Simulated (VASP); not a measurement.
# MoSe2 in VASP: notebook

MoSe2 is run at these levels: LDA, PBE, r2SCAN; tasks: single point.

Everything below comes from runs of VASP 6.6.1. Logs are shortened: lines on timing, memory, paths and dates and some standing lists are left out, and cuts for length are marked.

**1. The cell of the first run**

The cell holds a slab with vacuum, 3 atoms: a = 3.244 Å, b = 3.244 Å, c = 26.623 Å, α = 90.00°, β = 90.00°, γ = 120.00°.

**2. Single point, LDA**

The input, INCAR:

```
PREC     = Accurate       # precision mode
ENCUT    = 400            # plane-wave cutoff, eV
EDIFF    = 1E-6           # SCF threshold, eV
ISMEAR   = 0              # smearing method
SIGMA    = 0.02           # smearing width, eV
LREAL    = F              # projectors in reciprocal space
LASPH    = T              # aspherical terms in the spheres
NELM     = 120            # most SCF steps
ALGO     = Normal         # electronic algorithm
ISIF     = 2              # what is computed and relaxed
LWAVE    = F              # write WAVECAR
LCHARG   = F              # write CHGCAR
LDIPOL   = T            
IDIPOL   = 3            
DIPOL    = 0.5 0.5 0.500
GGA      = CA             # functional
NBANDS   = 20             # bands
GGA_COMPAT= F            
NELMDL   = -8
```

The input, KPOINTS:

```
Automatic mesh
0
Gamma
  12 12 1
```

The input, POSCAR:

```
MoSe2
1.0
    3.2440575890      0.0000000000      0.0000000000
   -1.6220287940      2.8094362840      0.0000000000
    0.0000000000      0.0000000000     26.6232318190
Se Mo
2 1
Direct
    0.3333333333      0.6666666667      0.4378058995
    0.3333333333      0.6666666667      0.5621941005
    0.6666666667      0.3333333333      0.5000000000
```

Potentials or basis: VASP PAW LDA potentials, release 64 (Se, Mo_sv).

Launch:

```
cat potpaw_LDA.64/Se/POTCAR potpaw_LDA.64/Mo_sv/POTCAR > POTCAR
mpirun -np 1 vasp_std > vasp.out
```

OUTCAR:

```text
PREC = Accurate
   ENCUT = 400
   EDIFF = 1E-6
   ISMEAR = 0
   LREAL = F
   LASPH = T
   NELM = 120
   ISIF = 2
   GGA = CA
   NELMDL = -8

 ion  position               nearest neighbor table
   1  0.333  0.667  0.438-   3 2.50   3 2.50   3 2.50
   2  0.333  0.667  0.562-   3 2.50   3 2.50   3 2.50
   3  0.667  0.333  0.500-   1 2.50   2 2.50   1 2.50   2 2.50   1 2.50   2 2.50

  LATTYP: Found a hexagonal cell.
 ALAT       =     3.2440575890
 C/A-ratio  =     8.2067691737

  Lattice vectors:

 A1 = (   3.2440575890,   0.0000000000,   0.0000000000)
 A2 = (  -1.6220287940,   2.8094362840,   0.0000000000)
 A3 = (   0.0000000000,   0.0000000000,  26.6232318190)

Analysis of symmetry for initial positions (statically):
=====================================================================
 Subroutine PRICEL returns:
 Original cell was already a primitive cell.

 Routine SETGRP: Setting up the symmetry group for a
 hexagonal supercell.

 Subroutine GETGRP returns: Found 12 space group operations
 (whereof 12 operations were pure point group operations)
 out of a pool of 24 trial point group operations.

The static configuration has the point symmetry D_3h.

Analysis of symmetry for dynamics (positions and initial velocities):
=====================================================================
 Subroutine PRICEL returns:
 Original cell was already a primitive cell.

 Routine SETGRP: Setting up the symmetry group for a
 hexagonal supercell.

 Subroutine GETGRP returns: Found 12 space group operations
 (whereof 12 operations were pure point group operations)
 out of a pool of 24 trial point group operations.

The dynamic configuration has the point symmetry D_3h.

 Subroutine INISYM returns: Found 12 space group operations
 (whereof 12 operations are pure point group operations),
 and found     1 'primitive' translations

----------------------------------------------------------------------------------------

                                     Primitive cell

  volume of cell :     242.6434

  direct lattice vectors                    reciprocal lattice vectors
     3.244057589  0.000000000  0.000000000     0.308255933  0.177971646  0.000000000
    -1.622028794  2.809436284  0.000000000     0.000000000  0.355943292  0.000000000
     0.000000000  0.000000000 26.623231819     0.000000000  0.000000000  0.037561180

  length of vectors
     3.244057589  3.244057589 26.623231819     0.355943292  0.355943292  0.037561180

  position of ions in fractional coordinates (direct lattice)
     0.333333333  0.666666667  0.437805899
     0.333333333  0.666666667  0.562194101
     0.666666667  0.333333333  0.500000000

  ion indices of the primitive-cell ions
   primitive index   ion index
                 1           1
                 2           2
                 3           3

----------------------------------------------------------------------------------------

 KPOINTS: Automatic mesh

Automatic generation of k-mesh.
 Grid dimensions read from file:
 generate k-points for:   12   12    1

 Generating k-lattice:

  Cartesian coordinates                     Fractional coordinates (reciprocal lattice)
     0.025687994  0.014830971  0.000000000     0.083333333  0.000000000  0.000000000
     0.000000000  0.029661941  0.000000000     0.000000000  0.083333333  0.000000000
     0.000000000  0.000000000  0.037561180     0.000000000  0.000000000  1.000000000

  Length of vectors
     0.029661941  0.029661941  0.037561180

  Shift w.r.t. Gamma in fractional coordinates (k-lattice)
     0.000000000  0.000000000  0.000000000

 Subroutine IBZKPT returns following result:
 ===========================================

 Found     19 irreducible k-points:

 Following reciprocal coordinates:
            Coordinates               Weight
  0.000000  0.000000  0.000000      1.000000
  0.083333  0.000000  0.000000      6.000000
  0.166667  0.000000  0.000000      6.000000
  0.250000 -0.000000  0.000000      6.000000
  0.333333 -0.000000  0.000000      6.000000
  0.416667 -0.000000  0.000000      6.000000
[... 11 lines left out ...]
  0.333333  0.250000  0.000000     12.000000
  0.333333  0.333333  0.000000      2.000000
   k-points           NKPTS =     19   k-points in BZ     NKDIM =     19   number of bands    NBANDS=     20
   number of dos      NEDOS =    301   number of ions     NIONS =      3
   total plane-waves  NPLWV = 103680
   dimension x,y,z NGX =    24 NGY =   24 NGZ =  180
   dimension x,y,z NGXF=    48 NGYF=   48 NGZF=  360
   ions per type =               2   1
   NGX,Y,Z   is equivalent  to a cutoff of  12.30, 12.30, 11.24 a.u.
   NGXF,Y,Z  is equivalent  to a cutoff of  24.60, 24.60, 22.48 a.u.
 SYSTEM =  unknown system
   PREC   = accura    normal or accurate (medium, high low for compatibility)
   ISTART =      0    job   : 0-new  1-cont  2-samecut
   ICHARG =      2    charge: 1-file 2-atom 10-const
   ISPIN  =      1    spin polarized calculation?
   LNONCOLLINEAR =      F non collinear calculations
   LSORBIT =      F    spin-orbit coupling
   LASPH  =      T    aspherical Exc in radial PAW
   ENCUT  =  400.0 eV  29.40 Ry    5.42 a.u.   5.29  5.29 43.42*2*pi/ulx,y,z
   NELM   =    120;   NELMIN=  2; NELMDL= -8     # of ELM steps
   EDIFF  = 0.1E-05   stopping-criterion for ELM
   LREAL  =      F    real-space projection
   EDIFFG = 0.1E-04   stopping-criterion for IOM
   NSW    =      0    number of steps for IOM
   IBRION =     -1    ionic relax: 0-MD 1-quasi-New 2-CG
   NFREE  =      0    steps in history (QN), initial steepest desc. (CG)
   ISIF   =      2    stress and relaxation
   ISYM   =      2    0-nonsym 1-usesym 2-fastsym
   POTIM  = 0.5000    time-step for ionic-motion
   TEBEG  =    0.0;   TEEND  =   0.0 temperature during run
   PSTRESS=    0.0 pullay stress
   NELECT =      26.0000    total number of electrons
   NUPDOWN=      -1.0000    fix difference up-down
   EMIN   =  10.00;   EMAX   =-10.00  energy-range for DOS
   EFERMI =   0.00;   METHOD = LEGACY
   ISMEAR =     0;   SIGMA  =   0.02  broadening in eV -4-tet -1-fermi 0-gaus
   EFERMI_NEDOS =   21; number of points for ismear=-14 and -15
   IALGO  =     38    algorithm
   IMIX   =      4    mixing-type and parameters
     AMIX     =   0.40;   BMIX     =  1.00
     AMIX_MAG =   1.60;   BMIX_MAG =  1.00
  volume/ion in A,a.u.               =      80.88       545.81
  Fermi-wavevector in a.u.,A,eV,Ry     =   0.777576  1.469406  8.226425  0.604625
  Thomas-Fermi vector in A             =   1.880293
   LORBIT       =      0    0 simple, 1 ext, 2 COOP (PROOUT), +10 PAW based schemes
   GGA     = CA    functional components
   LHFCALC =     F    Hartree Fock is set to
   AEXX    =    0.0000 exact exchange contribution
   IVDW    =     0    specifies the selected vdW correction
   LEPSILON=     F    determine dielectric tensor
   LRPA    =     F    only Hartree local field effects (RPA)
 non-spin polarized calculation
 Gauss-broadening in eV      SIGMA  =   0.02
  energy-cutoff  :      400.00
  volume of cell :      242.64
 maximum number of plane-waves:      4441
 NGX is ok and might be reduce to    24
   NGX = 11   NGY = 11   NGZ = 87

 dipolmoment           0.000000      0.000000      0.000000 electrons x Angstroem

 number of electron      25.9999992 magnetization

 dipolmoment           0.000000      0.000000     -0.000000 electrons x Angstroem

 Free energy of the ion-electron system (eV)
  ---------------------------------------------------
  ext. energy  EPLUGINS =         0.00000000
  ---------------------------------------------------
  free energy    TOTEN  =       -22.50987125 eV

  energy without entropy =      -22.50987125  energy(sigma->0) =      -22.50987125

 E-fermi :  -2.5963     XC(G=0):  -3.0957

 val. band max:       -2.6865538600   @ k =   0.3333   0.3333   0.0000
 cond. band min:      -1.0463962892   @ k =   0.3333   0.3333   0.0000
 fundamental gap:      1.6401575708
 Fermi energy:        -2.5962592181

 k-point     1 :       0.0000    0.0000    0.0000
  band No.  band energies     occupation
      1     -63.0685      2.00000
      2     -37.4707      2.00000
      3     -37.2216      2.00000
      4     -37.2216      2.00000
      5     -17.1373      2.00000
      6     -16.0541      2.00000
[... 12 lines left out ...]
     19       2.4996      0.00000
     20       2.9805      0.00000

 k-point     2 :       0.0833    0.0000    0.0000
  band No.  band energies     occupation
      1     -63.0664      2.00000
      2     -37.4661      2.00000
      3     -37.2437      2.00000
      4     -37.2268      2.00000
      5     -17.0344      2.00000
      6     -15.9992      2.00000
[... 12 lines left out ...]
     19       2.6385      0.00000
     20       3.1339      0.00000

 k-point     3 :       0.1667    0.0000    0.0000
  band No.  band energies     occupation
      1     -63.0608      2.00000
      2     -37.4535      2.00000
      3     -37.3028      2.00000
      4     -37.2403      2.00000
      5     -16.7393      2.00000
      6     -15.8420      2.00000
[... 12 lines left out ...]
     19       3.0332      0.00000
     20       3.5374      0.00000

 k-point     4 :       0.2500   -0.0000    0.0000
  band No.  band energies     occupation
      1     -63.0531      2.00000
      2     -37.4362      2.00000
      3     -37.3823      2.00000
      4     -37.2586      2.00000
      5     -16.2956      2.00000
      6     -15.6072      2.00000
[... 314 lines left out ...]
 k-point    18 :       0.3333    0.2500    0.0000
  band No.  band energies     occupation
      1     -63.0349      2.00000
      2     -37.4844      2.00000
      3     -37.3954      2.00000
      4     -37.3864      2.00000
      5     -14.9719      2.00000
      6     -14.9023      2.00000
[... 12 lines left out ...]
     19       4.9823      0.00000
     20       5.9372      0.00000

 k-point    19 :       0.3333    0.3333    0.0000
  band No.  band energies     occupation
      1     -63.0339      2.00000
      2     -37.4613      2.00000
      3     -37.4227      2.00000
      4     -37.3930      2.00000
      5     -14.8858      2.00000
      6     -14.8515      2.00000
[... 12 lines left out ...]
     19       4.1673      0.00000
     20       6.2671      0.00000

------------------------ aborting loop because EDIFF is reached ----------------------------------------

 vacuum level on the upper side and lower side of the slab       (xc-potential included)        -0.008        -0.008

  FORCE on cell =-STRESS in cart. coord.  units (eV):
  Direction    XX          YY          ZZ          XY          YZ          ZX
  --------------------------------------------------------------------------------------
  -------------------------------------------------------------------------------------
  Total        0.1106634      0.1106634      0.1738603      0.0000000     -0.0000000      0.0000000
  in kB        0.7307114      0.7307114      1.1480019      0.0000000     -0.0000000      0.0000000
  external PRESSURE =       0.8698083 kB  Pullay stress =       0.0000000 kB

 VOLUME and BASIS-vectors are now :
 -----------------------------------------------------------------------------
  energy-cutoff  :      400.00
  volume of cell :      242.64
      direct lattice vectors                 reciprocal lattice vectors
     3.244057589  0.000000000  0.000000000     0.308255933  0.177971646  0.000000000
    -1.622028794  2.809436284  0.000000000     0.000000000  0.355943292  0.000000000
     0.000000000  0.000000000 26.623231819     0.000000000  0.000000000  0.037561180

 POSITION                                       TOTAL-FORCE (eV/Angst)
 -----------------------------------------------------------------------------------
      0.00000      1.87296     11.65581        -0.000000      0.000000     -0.080989
      0.00000      1.87296     14.96742         0.000000      0.000000      0.080989
      1.62203      0.93648     13.31162         0.000000     -0.000000      0.000000
 -----------------------------------------------------------------------------------
    total drift:                                0.000000     -0.000000      0.000000

  FREE ENERGIE OF THE ION-ELECTRON SYSTEM (eV)
  ---------------------------------------------------
  free  energy   TOTEN  =       -22.5098712496 eV

  energy  without entropy=      -22.5098712496  energy(sigma->0) =      -22.50987125

 vacuum level on the upper side and lower side of the slab         2.886         2.886
```

Wall time 2.2 min (1 thread of Intel Xeon 8481C, shared host); peak memory 0.26 GiB.

Results:

| Item | Value |
| --- | --- |
| Free energy | -22.5099 eV |
| Largest force | 0.081 eV/Å |
| Band gap on the k mesh | 1.64 eV |

Forces in eV/Å, atoms in the order of the input:
```
Se   0.000  0.000 -0.081
Se   0.000  0.000  0.081
Mo   0.000  0.000  0.000
```

(Continued in part 2 of 2.)
